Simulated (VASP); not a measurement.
# Be3Sn (Pm-3m) in VASP: single point with r2SCAN

Aim: the single point of Be3Sn with r2SCAN.

All numbers are computed with VASP 6.6.1; they aren't measurements. Logs are shortened: lines on timing, memory, paths and dates and some standing lists are left out, and cuts for length are marked.

**1. The cell of the first run**

The structure is cubic, space group Pm-3m (No. 221). The conventional cell has a = 3.624 Å, b = 3.624 Å, c = 3.624 Å, α = 90.00°, β = 90.00°, γ = 90.00°. Sn (site symmetry m-3m) has 12 Be at 2.56 Å within 3.4 Å. Within 3.4 Å of Be (site symmetry 4/mmm) lie 4 Sn at 2.56 Å and 8 Be at 2.56 Å.

**2. Single point, r2SCAN**

Contents of POSCAR:

```
Be3Sn
1.0
    3.6243610000      0.0000000000      0.0000000000
    0.0000000000      3.6243610000      0.0000000000
    0.0000000000      0.0000000000      3.6243610000
Sn Be
1 3
Direct
    0.0000000000      0.0000000000      0.0000000000
    0.0000000000      0.5000000000      0.5000000000
    0.5000000000      0.0000000000      0.5000000000
    0.5000000000      0.5000000000      0.0000000000
```

Contents of INCAR.step1:

```
PREC = Accurate
ENCUT = 660
ISMEAR = -1
SIGMA = 0.1
LREAL = F
LASPH = T
NELM = 120
NBANDS = 18
GGA = PE
ALGO = Normal
EDIFF = 1E-5
LWAVE = T
LCHARG = F
GGA_COMPAT = F
```

Contents of INCAR.step2:

```
PREC = Accurate
ENCUT = 660
EDIFF = 1E-6
ISMEAR = -1
SIGMA = 0.1
LREAL = F
LASPH = T
NELM = 120
ALGO = Normal
ISIF = 2
LWAVE = F
LCHARG = F
METAGGA = R2SCAN
LMIXTAU = T
NBANDS = 18
ISTART = 1
GGA_COMPAT = F
```

Contents of KPOINTS:

```
regular mesh
0
Gamma
  9 9 9
```

Potentials or basis: VASP PAW PBE potentials, release 64 (Sn_d, Be).

On the command line:

```sh
$ cat potpaw_PBE.64/Sn_d/POTCAR potpaw_PBE.64/Be/POTCAR > POTCAR
$ cp INCAR.step1 INCAR
$ mpirun -np 1 vasp_std > vasp.out
$ cp INCAR.step2 INCAR
$ mpirun -np 1 vasp_std > vasp.out
```

OUTCAR:

```text
PREC = Accurate
   ENCUT = 660
   EDIFF = 1E-6
   ISMEAR = -1
   LREAL = F
   LASPH = T
   NELM = 120
   ISIF = 2
   METAGGA = R2SCAN
   ISTART = 1

 ion  position               nearest neighbor table
   1  0.000  0.000  0.000-   2 2.56   3 2.56   4 2.56   2 2.56   3 2.56   2 2.56   4 2.56   2 2.56
                             3 2.56   4 2.56   3 2.56   4 2.56
   2  0.000  0.500  0.500-   1 2.56   1 2.56   1 2.56   1 2.56
   3  0.500  0.000  0.500-   1 2.56   1 2.56   1 2.56   1 2.56
   4  0.500  0.500  0.000-   1 2.56   1 2.56   1 2.56   1 2.56

  LATTYP: Found a simple cubic cell.
 ALAT       =     3.6243610000

  Lattice vectors:

 A1 = (   3.6243610000,   0.0000000000,   0.0000000000)
 A2 = (   0.0000000000,   3.6243610000,   0.0000000000)
 A3 = (   0.0000000000,   0.0000000000,   3.6243610000)

Analysis of symmetry for initial positions (statically):
=====================================================================
 Subroutine PRICEL returns:
 Original cell was already a primitive cell.

 Routine SETGRP: Setting up the symmetry group for a
 simple cubic supercell.

 Subroutine GETGRP returns: Found 48 space group operations
 (whereof 48 operations were pure point group operations)
 out of a pool of 48 trial point group operations.

The static configuration has the point symmetry O_h .

Analysis of symmetry for dynamics (positions and initial velocities):
=====================================================================
 Subroutine PRICEL returns:
 Original cell was already a primitive cell.

 Routine SETGRP: Setting up the symmetry group for a
 simple cubic supercell.

 Subroutine GETGRP returns: Found 48 space group operations
 (whereof 48 operations were pure point group operations)
 out of a pool of 48 trial point group operations.

The dynamic configuration has the point symmetry O_h .

 Subroutine INISYM returns: Found 48 space group operations
 (whereof 48 operations are pure point group operations),
 and found     1 'primitive' translations

----------------------------------------------------------------------------------------

                                     Primitive cell

  volume of cell :      47.6096

  direct lattice vectors                    reciprocal lattice vectors
     3.624361000  0.000000000  0.000000000     0.275910705  0.000000000  0.000000000
     0.000000000  3.624361000  0.000000000     0.000000000  0.275910705  0.000000000
     0.000000000  0.000000000  3.624361000     0.000000000  0.000000000  0.275910705

  length of vectors
[... 88 lines left out ...]
   EDIFFG = 0.1E-04   stopping-criterion for IOM
   NSW    =      0    number of steps for IOM
   IBRION =     -1    ionic relax: 0-MD 1-quasi-New 2-CG
   NFREE  =      0    steps in history (QN), initial steepest desc. (CG)
   ISIF   =      2    stress and relaxation
   ISYM   =      2    0-nonsym 1-usesym 2-fastsym
   POTIM  = 0.5000    time-step for ionic-motion
   TEBEG  =    0.0;   TEEND  =   0.0 temperature during run
   PSTRESS=    0.0 pullay stress
   NELECT =      20.0000    total number of electrons
   NUPDOWN=      -1.0000    fix difference up-down
   EMIN   =  10.00;   EMAX   =-10.00  energy-range for DOS
   EFERMI =   0.00;   METHOD = LEGACY
   ISMEAR =    -1;   SIGMA  =   0.10  broadening in eV -4-tet -1-fermi 0-gaus
   EFERMI_NEDOS =   21; number of points for ismear=-14 and -15
   IALGO  =     38    algorithm
   IMIX   =      4    mixing-type and parameters
     AMIX     =   0.40;   BMIX     =  1.00
     AMIX_MAG =   1.60;   BMIX_MAG =  1.00
  volume/ion in A,a.u.               =      11.90        80.32
  Fermi-wavevector in a.u.,A,eV,Ry     =   1.226083  2.316962 20.453376  1.503281
  Thomas-Fermi vector in A             =   2.361097
   LORBIT       =      0    0 simple, 1 ext, 2 COOP (PROOUT), +10 PAW based schemes
   METAGGA = R2SCAN    functional components
   LHFCALC =     F    Hartree Fock is set to
   AEXX    =    0.0000 exact exchange contribution
   IVDW    =     0    specifies the selected vdW correction
   LEPSILON=     F    determine dielectric tensor
   LRPA    =     F    only Hartree local field effects (RPA)
 non-spin polarized calculation
  energy-cutoff  :      660.00
  volume of cell :       47.61
 maximum number of plane-waves:      1849
   NGX = 15   NGY = 15   NGZ = 15

 number of electron      20.0000004 magnetization

 Free energy of the ion-electron system (eV)
  ---------------------------------------------------
  ext. energy  EPLUGINS =         0.00000000
  ---------------------------------------------------
  free energy    TOTEN  =       -35.21780311 eV

  energy without entropy =      -35.18397284  energy(sigma->0) =      -35.20088797

 E-fermi :   9.0171     XC(G=0): -11.7497

 val. band max:        9.0103252789   @ k =   0.4444   0.4444   0.3333
 cond. band min:       9.0182011791   @ k =   0.4444   0.3333   0.3333
 fundamental gap:      0.0078759002
 Fermi energy:         9.0171377712

 k-point     1 :       0.0000    0.0000    0.0000
  band No.  band energies     occupation
      1     -13.5795      2.00000
      2     -13.5795      2.00000
      3     -13.4821      2.00000
      4     -13.4821      2.00000
      5     -13.4821      2.00000
      6      -4.3646      2.00000
[... 481 lines left out ...]
      5     -13.4428      2.00000
      6      -1.2454      2.00000
[... 10 lines left out ...]
     17      17.7070      0.00000
     18      18.4228      0.00000

 [... further k-points ...]

------------------------ aborting loop because EDIFF is reached ----------------------------------------

  FORCE on cell =-STRESS in cart. coord.  units (eV):
  Direction    XX          YY          ZZ          XY          YZ          ZX
  --------------------------------------------------------------------------------------
  -------------------------------------------------------------------------------------
  Total        2.7200973      2.7200973      2.7200973      0.0000000      0.0000000      0.0000000
  in kB       91.5378441     91.5378441     91.5378441      0.0000000      0.0000000      0.0000000
  external PRESSURE =      91.5378441 kB  Pullay stress =       0.0000000 kB

 VOLUME and BASIS-vectors are now :
 -----------------------------------------------------------------------------
  energy-cutoff  :      660.00
  volume of cell :       47.61
      direct lattice vectors                 reciprocal lattice vectors
     3.624361000  0.000000000  0.000000000     0.275910705  0.000000000  0.000000000
     0.000000000  3.624361000  0.000000000     0.000000000  0.275910705  0.000000000
     0.000000000  0.000000000  3.624361000     0.000000000  0.000000000  0.275910705

 POSITION                                       TOTAL-FORCE (eV/Angst)
 -----------------------------------------------------------------------------------
      0.00000      0.00000      0.00000         0.000000      0.000000      0.000000
      0.00000      1.81218      1.81218         0.000000      0.000000      0.000000
      1.81218      0.00000      1.81218         0.000000      0.000000      0.000000
      1.81218      1.81218      0.00000         0.000000      0.000000      0.000000
 -----------------------------------------------------------------------------------
    total drift:                                0.000000     -0.000000     -0.000000

  FREE ENERGIE OF THE ION-ELECTRON SYSTEM (eV)
  ---------------------------------------------------
  free  energy   TOTEN  =       -35.2178031091 eV

  energy  without entropy=      -35.1839728389  energy(sigma->0) =      -35.20088797
```

OSZICAR.step1:

```text
N       E                     dE             d eps       ncg     rms          rms(c)
DAV:   1     0.130749831786E+03    0.13075E+03   -0.10838E+04  1292   0.164E+03
DAV:   2     0.404861488012E-01   -0.13071E+03   -0.12622E+03  1324   0.403E+02
DAV:   3    -0.125452183044E+02   -0.12586E+02   -0.12343E+02  1624   0.101E+02
DAV:   4    -0.128841211292E+02   -0.33890E+00   -0.33848E+00  1560   0.171E+01
DAV:   5    -0.128919855386E+02   -0.78644E-02   -0.78639E-02  1796   0.261E+00    0.396E+00
DAV:   6    -0.127145887876E+02    0.17740E+00   -0.23134E-01  1706   0.649E+00    0.219E+00
DAV:   7    -0.126709414646E+02    0.43647E-01   -0.80364E-02  1698   0.300E+00    0.478E-01
DAV:   8    -0.126663096528E+02    0.46318E-02   -0.76656E-03  1568   0.100E+00    0.690E-02
DAV:   9    -0.126661968423E+02    0.11281E-03   -0.39750E-04  1782   0.281E-01    0.554E-02
DAV:  10    -0.126661853241E+02    0.11518E-04   -0.66685E-05  1676   0.101E-01    0.440E-03
DAV:  11    -0.126661856738E+02   -0.34974E-06   -0.33977E-06   762   0.181E-02
   1 F= -.12666186E+02 E0= -.12648331E+02  d E =-.357091E-01
```

Run time: 3.8 min. Hardware: 1 thread of Intel Xeon 8481C, shared host; peak memory 0.19 GiB.

Results:

* Free energy: -35.2178 eV
* Pressure: 9.2 GPa
* Band gap on the k mesh: zero (bands 10 and 11 overlap by 3.69 eV)

Caveat: the cell stands under pressure; the PAW data sets were made with another functional, which shifts forces and pressure a little; spin-orbit coupling is left out, which moves the levels of the heavy elements.
